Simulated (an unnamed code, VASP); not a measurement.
**Two plane-wave programs on ScGa2AsP2**

```
Sc Ga P As
1.0
     4.10535    0.00000    0.00000
    -2.05268    3.55534    0.00000
     0.00000    0.00000    7.80853
Sc Ga P As
1 2 2 1
Direct
  0.00000 0.00000 0.00000
  0.66667 0.33333 0.50000
  0.33333 0.66667 0.50000
  0.00000 0.00000 0.78866
  0.00000 0.00000 0.21134
  0.00000 0.00000 0.50000
```

Alike in both runs: task relaxation of cell and atoms; functional PBE; k mesh 6 × 6 × 2; occupations gaussian, width 0.1 eV; no spin polarisation.

|  | VASP | unnamed code |
| --- | --- | --- |
| version | VASP 6.6.1 | unnamed code |
| potentials or method | VASP PAW PBE potentials, release 64 (Sc_sv, Ga_d, P, As) | scalar-relativistic, plane waves, PAW |
| plane-wave cutoff (eV) | 600 | 420 |
| valence electrons in the cell | 52 | 62 |

The unnamed code gave:

* gap on the k mesh at the Fermi level, each at its own relaxed structure (eV): none
* relaxed volume (Å³/atom): 32.96
* relaxed length of the cell vector where the two differ most in proportion (Å): 4.937

Which values does VASP return?

gap on the k mesh at the Fermi level, each at its own relaxed structure (eV): none; relaxed volume (Å³/atom): 33.42; relaxed length of the cell vector where the two differ most in proportion (Å): 4.972.

A gap of «none» marks a metal or a gap that the smearing closes. VASP's potentials hold 52 valence electrons a cell and the unnamed code's 62, so a difference there can come from the potentials and not from the codes.

The k mesh is coarse, so the values compare programs but aren't converged. Noted on VASP's run: the volume moved by over 15 %.

Run times:

- unnamed code: 120 s of wall time on 1 thread of an Intel Xeon at 2.5 GHz (Skylake/Cascade Lake), started by `dft run input.yaml --threads 1 --pin off --max-ram 2560MiB --backend cpu --events-out ev --progress --plain --runs-dir out`.

Each run was timed once on a host shared with other jobs, which can slow it. The unnamed code's time covers its whole relaxation, of 11 steps. The unnamed code was a development build.
